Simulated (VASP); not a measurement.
Wanted: the native input for a VASP 6.6.1 run.

```yaml
Task: single point
Functional: r2SCAN
Potentials_or_basis: VASP PAW PBE potentials, release 64 (W_sv)
Cutoff: 550 eV
k_mesh: 19 × 19 × 19
Occupations: fermi-dirac, width 0.08 eV
Spin: no spin polarisation
Dipole_correction: no
Further_INCAR_settings: ALGO = Normal; EDIFF = 1e-06; NBANDS = 13
```

W:

```xyz
1
Lattice="-1.5843 1.5843 1.5843 1.5843 -1.5843 1.5843 1.5843 1.5843 -1.5843" Properties=species:S:1:pos:R:3 pbc="T T T"
W     0.0000    0.0000    0.0000
```

The input as run:

POSCAR

```
W
1.0
   -1.5843105328      1.5843105328      1.5843105328
    1.5843105328     -1.5843105328      1.5843105328
    1.5843105328      1.5843105328     -1.5843105328
W
1
Direct
    0.0000000000      0.0000000000      0.0000000000
```

INCAR.step1

```
ALGO     = Normal         # electronic algorithm
EDIFF    = 1E-5           # SCF threshold, eV
ENCUT    = 550            # plane-wave cutoff, eV
GGA      = PE             # functional
GGA_COMPAT= False        
ISMEAR   = -1             # smearing method
LASPH    = True           # aspherical terms in the spheres
LCHARG   = False          # write CHGCAR
LREAL    = False          # projectors in reciprocal space
LWAVE    = True           # write WAVECAR
NBANDS   = 13             # bands
NELM     = 120            # most SCF steps
PREC     = Accurate       # precision mode
SIGMA    = 0.08           # smearing width, eV
```

INCAR.step2

```
ALGO     = Normal         # electronic algorithm
EDIFF    = 1E-6           # SCF threshold, eV
ENCUT    = 550            # plane-wave cutoff, eV
GGA_COMPAT= False        
ISIF     = 2              # what is computed and relaxed
ISMEAR   = -1             # smearing method
ISTART   = 1            
LASPH    = True           # aspherical terms in the spheres
LCHARG   = True           # write CHGCAR
LELF     = True           # ELF
LMIXTAU  = True         
LREAL    = False          # projectors in reciprocal space
LVHAR    = True         
LWAVE    = False          # write WAVECAR
METAGGA  = R2SCAN         # meta-GGA
NBANDS   = 13             # bands
NELM     = 120            # most SCF steps
PREC     = Accurate       # precision mode
SIGMA    = 0.08           # smearing width, eV
```

KPOINTS

```
k-points
0
Gamma
  19 19 19
```

Potentials or basis: VASP PAW PBE potentials, release 64 (W_sv).

Launch:

```sh
$ cat potpaw_PBE.64/W_sv/POTCAR > POTCAR
$ cp INCAR.step1 INCAR
$ mpirun -np 1 vasp_std > vasp.out
$ cp INCAR.step2 INCAR
$ mpirun -np 1 vasp_std > vasp.out
```

It gave:

* Pressure: 1.3 GPa
* Band gap on the k mesh: zero (bands 7 and 8 overlap by 6.23 eV)

Caveat: the PAW data sets were made with another functional, which shifts forces and pressure a little; spin-orbit coupling is left out, which moves the levels of the heavy elements.

Wall time 2.2 min on 1 thread of Intel Xeon 8481C, with other jobs on the host, peak memory 0.18 GiB.
